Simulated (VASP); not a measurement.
# Hf (Im-3m) in VASP: further runs

Hf is run at these levels: PBE; tasks: single point.

Everything below comes from runs of VASP 6.6.1. Logs are shortened: lines on timing, memory, paths and dates and some standing lists are left out, and cuts for length are marked.

### Step 1. The cell of the first run

The structure is cubic, space group Im-3m (No. 229). Conventional cell: a = 3.496 Å, b = 3.496 Å, c = 3.496 Å, α = 90.00°, β = 90.00°, γ = 90.00°. Hf (site symmetry m-3m) has 14 Hf at 3.03 to 3.50 Å within 4.0 Å.

This isn't the form of Hf at room conditions, which is hcp.

### Step 2. Single point, PBE (Zr replaced by Hf, lengths x 1.000, strained)

Contents of INCAR:

```
PREC     = Accurate       # precision mode
ENCUT    = 500            # plane-wave cutoff, eV
EDIFF    = 1E-6           # SCF threshold, eV
ISMEAR   = 0              # smearing method
SIGMA    = 0.1            # smearing width, eV
LREAL    = F              # projectors in reciprocal space
LASPH    = T              # aspherical terms in the spheres
NELM     = 120            # most SCF steps
ALGO     = Normal         # electronic algorithm
ISIF     = 2              # what is computed and relaxed
LWAVE    = F              # write WAVECAR
LCHARG   = F              # write CHGCAR
GGA      = PE             # functional
NBANDS   = 11             # bands
GGA_COMPAT= F
```

Contents of KPOINTS:

```
Automatic mesh
0
Gamma
  8 8 8
```

Contents of POSCAR:

```
Hf
1.0
   -1.7480437000      1.7480437000      1.7480437000
    1.7480437000     -1.7480437000      1.7480437000
    1.7480437000      1.7480437000     -1.7480437000
Hf
1
Direct
    0.0000000000      0.0000000000      0.0000000000
```

Potentials or basis: VASP PAW PBE potentials, release 64 (Hf_pv).

Command:

```console
$ cat potpaw_PBE.64/Hf_pv/POTCAR > POTCAR
$ mpirun -np 1 vasp_std > vasp.out
```

OUTCAR:

```text
PREC = Accurate
   ENCUT = 500
   EDIFF = 1E-6
   ISMEAR = 0
   LREAL = F
   LASPH = T
   NELM = 120
   ISIF = 2
   GGA = PE

 ion  position               nearest neighbor table
   1  0.000  0.000  0.000-

  LATTYP: Found a body centered cubic cell.
 ALAT       =     3.4960874000

  Lattice vectors:

 A1 = (  -1.7480437000,   1.7480437000,   1.7480437000)
 A2 = (   1.7480437000,  -1.7480437000,   1.7480437000)
 A3 = (   1.7480437000,   1.7480437000,  -1.7480437000)

Analysis of symmetry for initial positions (statically):
=====================================================================
 Subroutine PRICEL returns:
 Original cell was already a primitive cell.

 Routine SETGRP: Setting up the symmetry group for a
 body centered cubic supercell.

 Subroutine GETGRP returns: Found 48 space group operations
 (whereof 48 operations were pure point group operations)
 out of a pool of 48 trial point group operations.

The static configuration has the point symmetry O_h .

Analysis of symmetry for dynamics (positions and initial velocities):
=====================================================================
 Subroutine PRICEL returns:
 Original cell was already a primitive cell.

 Routine SETGRP: Setting up the symmetry group for a
 body centered cubic supercell.

 Subroutine GETGRP returns: Found 48 space group operations
 (whereof 48 operations were pure point group operations)
 out of a pool of 48 trial point group operations.

The dynamic configuration has the point symmetry O_h .

 Subroutine INISYM returns: Found 48 space group operations
 (whereof 48 operations are pure point group operations),
 and found     1 'primitive' translations

----------------------------------------------------------------------------------------

                                     Primitive cell

  volume of cell :      21.3657

  direct lattice vectors                    reciprocal lattice vectors
    -1.748043700  1.748043700  1.748043700     0.000000000  0.286034039  0.286034039
     1.748043700 -1.748043700  1.748043700     0.286034039  0.000000000  0.286034039
     1.748043700  1.748043700 -1.748043700     0.286034039  0.286034039  0.000000000

  length of vectors
     3.027700502  3.027700502  3.027700502     0.404513217  0.404513217  0.404513217

  position of ions in fractional coordinates (direct lattice)
     0.000000000  0.000000000  0.000000000

  ion indices of the primitive-cell ions
   primitive index   ion index
                 1           1

----------------------------------------------------------------------------------------

 KPOINTS: Automatic mesh

Automatic generation of k-mesh.
 Grid dimensions read from file:
 generate k-points for:    8    8    8

 Generating k-lattice:

  Cartesian coordinates                     Fractional coordinates (reciprocal lattice)
     0.000000000  0.035754255  0.035754255     0.125000000  0.000000000  0.000000000
     0.035754255  0.000000000  0.035754255     0.000000000  0.125000000  0.000000000
     0.035754255  0.035754255  0.000000000     0.000000000  0.000000000  0.125000000

  Length of vectors
     0.050564152  0.050564152  0.050564152

  Shift w.r.t. Gamma in fractional coordinates (k-lattice)
     0.000000000  0.000000000  0.000000000

 Subroutine IBZKPT returns following result:
 ===========================================

 Found     29 irreducible k-points:

 Following reciprocal coordinates:
            Coordinates               Weight
  0.000000  0.000000  0.000000      1.000000
  0.125000  0.000000  0.000000     12.000000
  0.250000  0.000000  0.000000     12.000000
  0.375000  0.000000  0.000000     12.000000
  0.500000  0.000000  0.000000      6.000000
  0.125000  0.125000  0.000000     24.000000
[... 16 lines left out ...]
 -0.250000  0.250000  0.250000      6.000000
 -0.375000  0.375000  0.250000     24.000000
 [... further k-points ...]
   k-points           NKPTS =     29   k-points in BZ     NKDIM =     29   number of bands    NBANDS=     11
   number of dos      NEDOS =    301   number of ions     NIONS =      1
   total plane-waves  NPLWV =  13824
   dimension x,y,z NGX =    24 NGY =   24 NGZ =   24
   dimension x,y,z NGXF=    48 NGYF=   48 NGZF=   48
   ions per type =               1
   NGX,Y,Z   is equivalent  to a cutoff of  13.18, 13.18, 13.18 a.u.
   NGXF,Y,Z  is equivalent  to a cutoff of  26.36, 26.36, 26.36 a.u.
 SYSTEM =  unknown system
   PREC   = accura    normal or accurate (medium, high low for compatibility)
   ISTART =      0    job   : 0-new  1-cont  2-samecut
   ICHARG =      2    charge: 1-file 2-atom 10-const
   ISPIN  =      1    spin polarized calculation?
   LNONCOLLINEAR =      F non collinear calculations
   LSORBIT =      F    spin-orbit coupling
   LASPH  =      T    aspherical Exc in radial PAW
   ENCUT  =  500.0 eV  36.75 Ry    6.06 a.u.   5.52  5.52  5.52*2*pi/ulx,y,z
   NELM   =    120;   NELMIN=  2; NELMDL= -5     # of ELM steps
   EDIFF  = 0.1E-05   stopping-criterion for ELM
   LREAL  =      F    real-space projection
   EDIFFG = 0.1E-04   stopping-criterion for IOM
   NSW    =      0    number of steps for IOM
   IBRION =     -1    ionic relax: 0-MD 1-quasi-New 2-CG
   NFREE  =      0    steps in history (QN), initial steepest desc. (CG)
   ISIF   =      2    stress and relaxation
   ISYM   =      2    0-nonsym 1-usesym 2-fastsym
   POTIM  = 0.5000    time-step for ionic-motion
   TEBEG  =    0.0;   TEEND  =   0.0 temperature during run
   PSTRESS=    0.0 pullay stress
   NELECT =      10.0000    total number of electrons
   NUPDOWN=      -1.0000    fix difference up-down
   EMIN   =  10.00;   EMAX   =-10.00  energy-range for DOS
   EFERMI =   0.00;   METHOD = LEGACY
   ISMEAR =     0;   SIGMA  =   0.10  broadening in eV -4-tet -1-fermi 0-gaus
   EFERMI_NEDOS =   21; number of points for ismear=-14 and -15
   IALGO  =     38    algorithm
   IMIX   =      4    mixing-type and parameters
     AMIX     =   0.40;   BMIX     =  1.00
     AMIX_MAG =   1.60;   BMIX_MAG =  1.00
  volume/ion in A,a.u.               =      21.37       144.18
  Fermi-wavevector in a.u.,A,eV,Ry     =   1.271069  2.401973 21.981805  1.615617
  Thomas-Fermi vector in A             =   2.404022
   LORBIT       =      0    0 simple, 1 ext, 2 COOP (PROOUT), +10 PAW based schemes
   GGA     = PE    functional components
   LHFCALC =     F    Hartree Fock is set to
   AEXX    =    0.0000 exact exchange contribution
   IVDW    =     0    specifies the selected vdW correction
   LEPSILON=     F    determine dielectric tensor
   LRPA    =     F    only Hartree local field effects (RPA)
 non-spin polarized calculation
 Gauss-broadening in eV      SIGMA  =   0.10
  energy-cutoff  :      500.00
  volume of cell :       21.37
 maximum number of plane-waves:       559
 NGX is ok and might be reduce to    24
   NGX = 11   NGY = 11   NGZ = 11

 number of electron      10.0000000 magnetization

 number of electron       9.9999998 magnetization

 Free energy of the ion-electron system (eV)
  ---------------------------------------------------
  ext. energy  EPLUGINS =         0.00000000
  ---------------------------------------------------
  free energy    TOTEN  =        -9.74466525 eV

  energy without entropy =       -9.73562051  energy(sigma->0) =       -9.74014288

 E-fermi :   4.8570     XC(G=0): -11.4950

 val. band max:        4.8107506914   @ k =  -0.3750   0.3750   0.1250
 cond. band min:       4.8780421205   @ k =   0.2500   0.2500   0.0000
 fundamental gap:      0.0672914291
 Fermi energy:         4.8570025256

 k-point     1 :       0.0000    0.0000    0.0000
  band No.  band energies     occupation
      1     -24.7736      2.00000
      2     -24.7736      2.00000
      3     -24.7736      2.00000
      4      -2.2927      2.00000
      5       6.4510      0.00000
      6       6.4510      0.00000
      7       6.4510      0.00000
      8       9.3653      0.00000
      9       9.3653      0.00000
     10      18.3991      0.00000
     11      18.3991      0.00000

 k-point     2 :       0.1250    0.0000    0.0000
  band No.  band energies     occupation
      1     -24.9232      2.00000
      2     -24.8198      2.00000
      3     -24.7744      2.00000
      4      -1.6979      2.00000
      5       6.0472      0.00000
      6       6.2318      0.00000
      7       7.0493      0.00000
      8       8.8526      0.00000
      9       9.3668      0.00000
     10      18.3114      0.00000
     11      18.9102      0.00000

 k-point     3 :       0.2500    0.0000    0.0000
  band No.  band energies     occupation
      1     -25.2688      2.00000
      2     -24.9295      2.00000
      3     -24.7764      2.00000
      4      -0.2131      2.00000
      5       5.2310      0.00000
      6       5.4328      0.00000
      7       8.7578      0.00000
      8       8.8406      0.00000
      9       9.5203      0.00000
     10      18.3042      0.00000
     11      18.6289      0.00000

 k-point     4 :       0.3750    0.0000    0.0000
  band No.  band energies     occupation
      1     -25.5954      2.00000
      2     -25.0368      2.00000
      3     -24.7785      2.00000
      4       1.0899      2.00000
      5       4.5611      1.99997
      6       5.3918      0.00000
      7       9.2661      0.00000
      8       9.9504      0.00000
      9      11.2243      0.00000
     10      16.6004      0.00000
     11      17.0484      0.00000
[... 239 lines left out ...]
 k-point    22 :       0.2500    0.2500    0.2500
  band No.  band energies     occupation
      1     -25.2519      2.00000
      2     -25.2519      2.00000
      3     -25.2519      2.00000
      4       4.2427      2.00000
      5       4.2427      2.00000
      6       4.2427      2.00000
      7      10.4389      0.00000
      8      10.4389      0.00000
      9      10.9898      0.00000
     10      16.8135      0.00000
     11      16.8135      0.00000

 k-point    23 :      -0.2500    0.2500    0.2500
  band No.  band energies     occupation
      1     -25.2875      2.00000
      2     -25.0984      2.00000
      3     -25.0984      2.00000
      4       1.5372      2.00000
      5       4.7163      1.95334
      6       6.7377      0.00000
      7       6.7377      0.00000
      8       8.6750      0.00000
      9      10.1315      0.00000
     10      17.9764      0.00000
     11      18.3434      0.00000

 k-point    24 :      -0.3750    0.3750    0.2500
  band No.  band energies     occupation
      1     -25.4838      2.00000
      2     -25.2144      2.00000
      3     -25.1273      2.00000
      4       2.6152      2.00000
      5       3.6957      2.00000
      6       6.7502      0.00000
      7       7.2800      0.00000
      8      10.2291      0.00000
      9      10.6625      0.00000
     10      17.5871      0.00000
     11      18.3331      0.00000

 [... further k-points ...]

------------------------ aborting loop because EDIFF is reached ----------------------------------------

  FORCE on cell =-STRESS in cart. coord.  units (eV):
  Direction    XX          YY          ZZ          XY          YZ          ZX
  --------------------------------------------------------------------------------------
  -------------------------------------------------------------------------------------
  Total        0.5744409      0.5744409      0.5744409      0.0000000      0.0000000      0.0000000
  in kB       43.0763664     43.0763664     43.0763664      0.0000000      0.0000000      0.0000000
  external PRESSURE =      43.0763664 kB  Pullay stress =       0.0000000 kB

 VOLUME and BASIS-vectors are now :
 -----------------------------------------------------------------------------
  energy-cutoff  :      500.00
  volume of cell :       21.37
      direct lattice vectors                 reciprocal lattice vectors
    -1.748043700  1.748043700  1.748043700     0.000000000  0.286034039  0.286034039
     1.748043700 -1.748043700  1.748043700     0.286034039  0.000000000  0.286034039
     1.748043700  1.748043700 -1.748043700     0.286034039  0.286034039  0.000000000

 POSITION                                       TOTAL-FORCE (eV/Angst)
 -----------------------------------------------------------------------------------
      0.00000      0.00000      0.00000         0.000000      0.000000      0.000000
 -----------------------------------------------------------------------------------
    total drift:                                0.000000      0.000000      0.000000

  FREE ENERGIE OF THE ION-ELECTRON SYSTEM (eV)
  ---------------------------------------------------
  free  energy   TOTEN  =        -9.7446652487 eV

  energy  without entropy=       -9.7356205064  energy(sigma->0) =       -9.74014288
```

It took 4.6 s on 1 thread of Intel Xeon Platinum 8259CL at 2.50GHz (Skylake/Cascade Lake), shared host; peak memory 0.14 GiB.

What came out:

* Free energy: -9.7447 eV
* Pressure: 4.3 GPa
* Band gap on the k mesh: zero (bands 5 and 6 overlap by 2.34 eV)

Levels at points of the mesh, in eV from the Fermi level:
```tsv
k point	band 1	band 2	band 3	band 4	band 5	band 6	band 7	band 8	band 9	band 10
(0.00, 0.00, 0.00)	-29.63	-29.63	-29.63	-7.15	1.59	1.59	1.59	4.51	4.51	13.54
(0.50, 0.00, 0.00)	-30.58	-29.94	-29.64	-3.48	-0.54	1.28	4.37	5.41	8.05	10.73
(0.50, 0.50, 0.50)	-30.29	-30.29	-30.29	-2.74	-2.74	7.16	7.16	7.16	7.64	7.64
```

Caveat: the cell differs from its parent crystal (Zr replaced by Hf, lengths x 1.000, strained); the cell stands under pressure; spin-orbit coupling is left out, which moves the levels of the heavy elements.

### Step 3. Single point, PBE (Zr replaced by Hf, lengths x 1.000, strained)

Contents of INCAR:

```
SYSTEM = Hf
PREC = Accurate ; ENCUT = 500
EDIFF = 1E-6 ; ISMEAR = 0
SIGMA = 0.1 ; LREAL = .FALSE.
LASPH = .TRUE. ; NELM = 120
ALGO = Normal ; ISIF = 2
LWAVE = .FALSE. ; LCHARG = .FALSE.
GGA = PE ; NBANDS = 11
GGA_COMPAT = .FALSE.
```

Contents of KPOINTS:

```
regular mesh
0
G
  16 16 16
  0 0 0
```

POSCAR is that of step 2.

Potentials or basis: VASP PAW PBE potentials, release 64 (Hf_pv).

Command:

```console
$ cat potpaw_PBE.64/Hf_pv/POTCAR > POTCAR
$ mpirun -np 1 vasp_std > vasp.out
```

It took 15 s on 1 thread of Intel Xeon Platinum 8259CL at 2.50GHz (Skylake/Cascade Lake), shared host; peak memory 0.16 GiB.

It converged, with:

- Free energy: -9.7385 eV
- Pressure: 4.2 GPa
- Band gap on the k mesh: zero (bands 5 and 6 overlap by 2.35 eV)

Levels at points of the mesh, in eV from the Fermi level:
| k point | band 1 | band 2 | band 3 | band 4 | band 5 | band 6 | band 7 | band 8 | band 9 | band 10 |
| --- | --- | --- | --- | --- | --- | --- | --- | --- | --- | --- |
| (0.00, 0.00, 0.00) | -29.65 | -29.65 | -29.65 | -7.18 | 1.57 | 1.57 | 1.57 | 4.48 | 4.48 | 13.51 |
| (0.50, 0.00, 0.00) | -30.60 | -29.96 | -29.66 | -3.51 | -0.57 | 1.25 | 4.34 | 5.39 | 8.03 | 10.70 |
| (0.50, 0.50, 0.50) | -30.32 | -30.32 | -30.32 | -2.77 | -2.77 | 7.14 | 7.14 | 7.14 | 7.61 | 7.61 |

Caveat: the cell differs from its parent crystal (Zr replaced by Hf, lengths x 1.000, strained); the cell stands under pressure; spin-orbit coupling is left out, which moves the levels of the heavy elements.
